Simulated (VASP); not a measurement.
# Fe (P6_3/mmc) in VASP: single point with PBE

Aim: the single point of Fe with PBE.

Everything below comes from runs of VASP 6.6.1. Logs are shortened: lines on timing, memory, paths and dates and some standing lists are left out, and cuts for length are marked.

## (1) The cell of the first run

Symmetry: P6_3/mmc, No. 194, hexagonal system. The conventional cell has a = 2.160 Å, b = 2.160 Å, c = 3.438 Å, α = 90.00°, β = 90.00°, γ = 120.00°. Within 2.8 Å of Fe (site symmetry -6m2) lie 12 Fe at 2.12 to 2.16 Å.

## (2) Single point, PBE (volume scaled by 0.68)

File INCAR:

```
SYSTEM = Fe
ALGO = Normal
EDIFF = 1E-6
ENCUT = 520
GGA = PE
ISIF = 2
ISMEAR = -1
LASPH = .True.
LCHARG = .False.
LREAL = .False.
LWAVE = .False.
NBANDS = 15
NELM = 60
PREC = Accurate
SIGMA = 0.1
```

File KPOINTS:

```
k-points
0
Gamma
  17 17 9
  0 0 0
```

File POSCAR:

```
Fe
1.0
    2.1596921986      0.0000000000      0.0000000000
   -1.0798460993      1.8703483083      0.0000000000
    0.0000000000      0.0000000000      3.4384777419
Fe
2
Direct
    0.3333333333      0.6666666667      0.2500000000
    0.6666666667      0.3333333333      0.7500000000
```

Potentials or basis: VASP PAW PBE potentials, release 64 (Fe).

The run is started by

```bash
cat potpaw_PBE.64/Fe/POTCAR > POTCAR
mpirun -np 1 vasp_std > vasp.out
```

OUTCAR:

```text
SYSTEM = Fe
   EDIFF = 1E-6
   ENCUT = 520
   GGA = PE
   ISIF = 2
   ISMEAR = -1
   LASPH = .True.
   LREAL = .False.
   NELM = 60
   PREC = Accurate

 ion  position               nearest neighbor table
   1  0.333  0.667  0.250-   2 2.12   2 2.12   2 2.12   2 2.12   2 2.12   2 2.12   2 3.03   2 3.03
                             2 3.03   2 3.03   2 3.03   2 3.03
   2  0.667  0.333  0.750-   1 2.12   1 2.12   1 2.12   1 2.12   1 2.12   1 2.12   1 3.03   1 3.03
                             1 3.03   1 3.03   1 3.03   1 3.03

  LATTYP: Found a hexagonal cell.
 ALAT       =     2.1596921986
 C/A-ratio  =     1.5921147209

  Lattice vectors:

 A1 = (   2.1596921986,   0.0000000000,   0.0000000000)
 A2 = (  -1.0798460993,   1.8703483083,   0.0000000000)
 A3 = (   0.0000000000,   0.0000000000,   3.4384777419)

Analysis of symmetry for initial positions (statically):
=====================================================================
 Subroutine PRICEL returns:
 Original cell was already a primitive cell.

 Routine SETGRP: Setting up the symmetry group for a
 hexagonal supercell.

 Subroutine GETGRP returns: Found 24 space group operations
 (whereof 12 operations were pure point group operations)
 out of a pool of 24 trial point group operations.

The static configuration has the point symmetry D_3d.
 The point group associated with its full space group is D_6h.

Analysis of symmetry for dynamics (positions and initial velocities):
=====================================================================
 Subroutine PRICEL returns:
 Original cell was already a primitive cell.

 Routine SETGRP: Setting up the symmetry group for a
 hexagonal supercell.

 Subroutine GETGRP returns: Found 24 space group operations
 (whereof 12 operations were pure point group operations)
 out of a pool of 24 trial point group operations.

The dynamic configuration has the point symmetry D_3d.
 The point group associated with its full space group is D_6h.

 Subroutine INISYM returns: Found 24 space group operations
 (whereof 12 operations are pure point group operations),
 and found     1 'primitive' translations

----------------------------------------------------------------------------------------

                                     Primitive cell

  volume of cell :      13.8893

  direct lattice vectors                    reciprocal lattice vectors
     2.159692199  0.000000000  0.000000000     0.463028945  0.267329886  0.000000000
    -1.079846099  1.870348308  0.000000000     0.000000000  0.534659772  0.000000000
     0.000000000  0.000000000  3.438477742     0.000000000  0.000000000  0.290826370

  length of vectors
     2.159692199  2.159692199  3.438477742     0.534659772  0.534659772  0.290826370

  position of ions in fractional coordinates (direct lattice)
     0.333333333  0.666666667  0.250000000
     0.666666667  0.333333333  0.750000000

  ion indices of the primitive-cell ions
   primitive index   ion index
                 1           1
                 2           2

----------------------------------------------------------------------------------------

 KPOINTS: k-points

Automatic generation of k-mesh.
 Grid dimensions read from file:
 generate k-points for:   17   17    9

 Generating k-lattice:

  Cartesian coordinates                     Fractional coordinates (reciprocal lattice)
     0.027236997  0.015725287  0.000000000     0.058823529 -0.000000000  0.000000000
     0.000000000  0.031450575  0.000000000     0.000000000  0.058823529  0.000000000
     0.000000000  0.000000000  0.032314041     0.000000000  0.000000000  0.111111111

  Length of vectors
     0.031450575  0.031450575  0.032314041

  Shift w.r.t. Gamma in fractional coordinates (k-lattice)
     0.000000000  0.000000000  0.000000000

 Subroutine IBZKPT returns following result:
 ===========================================

 Found    165 irreducible k-points:

 Following reciprocal coordinates:
            Coordinates               Weight
  0.000000  0.000000  0.000000      1.000000
  0.058824  0.000000  0.000000      6.000000
  0.117647  0.000000  0.000000      6.000000
  0.176471 -0.000000  0.000000      6.000000
  0.235294  0.000000  0.000000      6.000000
  0.294118  0.000000  0.000000      6.000000
[... 16 lines left out ...]
  0.411765  0.117647  0.000000     12.000000
  0.176471  0.176471  0.000000      6.000000
 [... further k-points ...]
   k-points           NKPTS =    165   k-points in BZ     NKDIM =    165   number of bands    NBANDS=     15
   number of dos      NEDOS =    301   number of ions     NIONS =      2
   total plane-waves  NPLWV =   7168
   dimension x,y,z NGX =    16 NGY =   16 NGZ =   28
   dimension x,y,z NGXF=    32 NGYF=   32 NGZF=   56
   ions per type =               2
   NGX,Y,Z   is equivalent  to a cutoff of  12.32, 12.32, 13.54 a.u.
   NGXF,Y,Z  is equivalent  to a cutoff of  24.63, 24.63, 27.08 a.u.
 SYSTEM =  Fe
   PREC   = accura    normal or accurate (medium, high low for compatibility)
   ISTART =      0    job   : 0-new  1-cont  2-samecut
   ICHARG =      2    charge: 1-file 2-atom 10-const
   ISPIN  =      1    spin polarized calculation?
   LNONCOLLINEAR =      F non collinear calculations
   LSORBIT =      F    spin-orbit coupling
   LASPH  =      T    aspherical Exc in radial PAW
   ENCUT  =  520.0 eV  38.22 Ry    6.18 a.u.   4.02  4.02  6.39*2*pi/ulx,y,z
   NELM   =     60;   NELMIN=  2; NELMDL= -5     # of ELM steps
   EDIFF  = 0.1E-05   stopping-criterion for ELM
   LREAL  =      F    real-space projection
   EDIFFG = 0.1E-04   stopping-criterion for IOM
   NSW    =      0    number of steps for IOM
   IBRION =     -1    ionic relax: 0-MD 1-quasi-New 2-CG
   NFREE  =      0    steps in history (QN), initial steepest desc. (CG)
   ISIF   =      2    stress and relaxation
   ISYM   =      2    0-nonsym 1-usesym 2-fastsym
   POTIM  = 0.5000    time-step for ionic-motion
   TEBEG  =    0.0;   TEEND  =   0.0 temperature during run
   PSTRESS=    0.0 pullay stress
   NELECT =      16.0000    total number of electrons
   NUPDOWN=      -1.0000    fix difference up-down
   EMIN   =  10.00;   EMAX   =-10.00  energy-range for DOS
   EFERMI =   0.00;   METHOD = LEGACY
   ISMEAR =    -1;   SIGMA  =   0.10  broadening in eV -4-tet -1-fermi 0-gaus
   EFERMI_NEDOS =   21; number of points for ismear=-14 and -15
   IALGO  =     38    algorithm
   IMIX   =      4    mixing-type and parameters
     AMIX     =   0.40;   BMIX     =  1.00
     AMIX_MAG =   1.60;   BMIX_MAG =  1.00
  volume/ion in A,a.u.               =       6.94        46.86
  Fermi-wavevector in a.u.,A,eV,Ry     =   1.716148  3.243049 40.071369  2.945163
  Thomas-Fermi vector in A             =   2.793388
   LORBIT       =      0    0 simple, 1 ext, 2 COOP (PROOUT), +10 PAW based schemes
   GGA     = PE    functional components
   LHFCALC =     F    Hartree Fock is set to
   AEXX    =    0.0000 exact exchange contribution
   IVDW    =     0    specifies the selected vdW correction
   LEPSILON=     F    determine dielectric tensor
   LRPA    =     F    only Hartree local field effects (RPA)
 non-spin polarized calculation
  energy-cutoff  :      520.00
  volume of cell :       13.89
 maximum number of plane-waves:       383
   NGX =  9   NGY =  9   NGZ = 13

 number of electron      15.9999998 magnetization

 Free energy of the ion-electron system (eV)
  ---------------------------------------------------
  ext. energy  EPLUGINS =         0.00000000
  ---------------------------------------------------
  free energy    TOTEN  =       -12.58620955 eV

  energy without entropy =      -12.53643561  energy(sigma->0) =      -12.56132258

 E-fermi :  12.2500     XC(G=0): -16.1769

 val. band max:       12.2352841661   @ k =   0.1176   0.0588   0.3333
 cond. band min:      12.2534914634   @ k =   0.2941   0.0000   0.0000
 fundamental gap:      0.0182072973
 Fermi energy:        12.2499939054

 k-point     1 :       0.0000    0.0000    0.0000
  band No.  band energies     occupation
      1       1.1528      2.00000
      2       4.4337      2.00000
      3       9.2946      2.00000
      4       9.2946      2.00000
      5       9.4743      2.00000
      6      10.1299      2.00000
      7      10.1299      2.00000
      8      10.8111      2.00000
      9      10.8111      2.00000
     10      13.2454      0.00010
     11      13.4543      0.00001
     12      13.4543      0.00001
     13      25.7878      0.00000
     14      37.2337      0.00000
     15      42.3437      0.00000

 k-point     2 :       0.0588    0.0000    0.0000
  band No.  band energies     occupation
      1       1.3343      2.00000
      2       4.5629      2.00000
      3       8.9631      2.00000
      4       9.4215      2.00000
      5       9.7528      2.00000
      6      10.0628      2.00000
      7      10.2424      2.00000
      8      10.6481      2.00000
      9      10.7179      2.00000
     10      11.8998      1.94150
     11      13.5023      0.00001
     12      15.0148      0.00000
     13      25.7751      0.00000
     14      37.1077      0.00000
     15      41.8930      0.00000

 k-point     3 :       0.1176    0.0000    0.0000
  band No.  band energies     occupation
      1       1.8591      2.00000
      2       4.9129      2.00000
      3       8.4860      2.00000
      4       9.7925      2.00000
      5       9.8342      2.00000
      6       9.8732      2.00000
      7      10.1775      2.00000
      8      10.4704      2.00000
      9      10.5700      2.00000
     10      11.0715      1.99998
     11      13.6206      0.00000
     12      16.7837      0.00000
     13      25.7407      0.00000
     14      36.3936      0.00000
     15      40.6818      0.00000

 k-point     4 :       0.1765   -0.0000    0.0000
  band No.  band energies     occupation
      1       2.6621      2.00000
      2       5.3515      2.00000
      3       8.0147      2.00000
      4       8.6918      2.00000
      5       9.6131      2.00000
      6      10.1352      2.00000
      7      10.3774      2.00000
      8      10.6704      2.00000
      9      10.7180      2.00000
     10      11.0829      1.99998
     11      13.7616      0.00000
     12      18.6260      0.00000
     13      25.6898      0.00000
     14      34.5922      0.00000
     15      39.8800      0.00000
[... 307 lines left out ...]
 k-point    22 :       0.3529    0.1176    0.0000
  band No.  band energies     occupation
      1       5.0772      2.00000
      2       5.4003      2.00000
      3       5.8968      2.00000
      4       8.4267      2.00000
      5       8.7485      2.00000
      6       9.7494      2.00000
      7      10.2802      2.00000
      8      13.0434      0.00072
      9      13.6462      0.00000
     10      13.9533      0.00000
     11      15.8561      0.00000
     12      22.7363      0.00000
     13      26.7373      0.00000
     14      28.6171      0.00000
     15      30.8205      0.00000

 k-point    23 :       0.4118    0.1176    0.0000
  band No.  band energies     occupation
      1       4.9269      2.00000
      2       5.1686      2.00000
      3       5.9051      2.00000
      4       8.7237      2.00000
      5       8.8606      2.00000
      6       9.5879      2.00000
      7      10.4666      2.00000
      8      13.5901      0.00000
      9      13.8151      0.00000
     10      13.9652      0.00000
     11      17.1421      0.00000
     12      20.9330      0.00000
     13      28.2965      0.00000
     14      29.2281      0.00000
     15      30.1246      0.00000

 k-point    24 :       0.1765    0.1765    0.0000
  band No.  band energies     occupation
      1       5.0036      2.00000
      2       6.2764      2.00000
      3       6.6302      2.00000
      4       6.7951      2.00000
      5       8.9272      2.00000
      6       9.6238      2.00000
      7      10.4238      2.00000
      8      11.3302      1.99980
      9      12.4380      0.26480
     10      13.4552      0.00001
     11      13.8311      0.00000
     12      22.9174      0.00000
     13      25.7356      0.00000
     14      30.4821      0.00000
     15      32.1291      0.00000

 [... further k-points ...]
[... 5 lines left out ...]
  --------------------------------------------------------------------------------------
  -------------------------------------------------------------------------------------
  Total       22.9523764     22.9523764     22.8831109      0.0000000      0.0000000      0.0000000
  in kB     2647.6323042   2647.6323040   2639.6423030      0.0000000      0.0000000      0.0000000
  external PRESSURE =    2644.9689704 kB  Pullay stress =       0.0000000 kB

 VOLUME and BASIS-vectors are now :
 -----------------------------------------------------------------------------
  energy-cutoff  :      520.00
  volume of cell :       13.89
      direct lattice vectors                 reciprocal lattice vectors
     2.159692199  0.000000000  0.000000000     0.463028945  0.267329886  0.000000000
    -1.079846099  1.870348308  0.000000000     0.000000000  0.534659772  0.000000000
     0.000000000  0.000000000  3.438477742     0.000000000  0.000000000  0.290826370

 POSITION                                       TOTAL-FORCE (eV/Angst)
 -----------------------------------------------------------------------------------
     -0.00000      1.24690      0.85962        -0.000000      0.000000      0.000000
      1.07985      0.62345      2.57886         0.000000     -0.000000      0.000000
 -----------------------------------------------------------------------------------
    total drift:                                0.000000     -0.000000     -0.000000

  FREE ENERGIE OF THE ION-ELECTRON SYSTEM (eV)
  ---------------------------------------------------
  free  energy   TOTEN  =       -12.5862095483 eV

  energy  without entropy=      -12.5364356076  energy(sigma->0) =      -12.56132258
```

Run time: 9.9 s. Hardware: 1 thread of Intel Xeon 6975P-C (Granite Rapids), shared host; peak memory 0.14 GiB.

What came out:

```
Free energy            : -12.5862 eV
Pressure               : 264.5 GPa
Band gap on the k mesh : zero (band 8 reaches 13.85 eV, above the bottom of band 9 at 10.48 eV)
```

Levels at points of the mesh, in eV from the Fermi level:
```tsv
k point	band 4	band 5	band 6	band 7	band 8	band 9	band 10	band 11	band 12	band 13
(0.00, 0.00, 0.00)	-2.96	-2.78	-2.12	-2.12	-1.44	-1.44	1.00	1.20	1.20	13.54
```

Caveat: the run has no spin polarisation. Spin polarisation is off, so any magnetic state and its effect on volume and gap are missing.
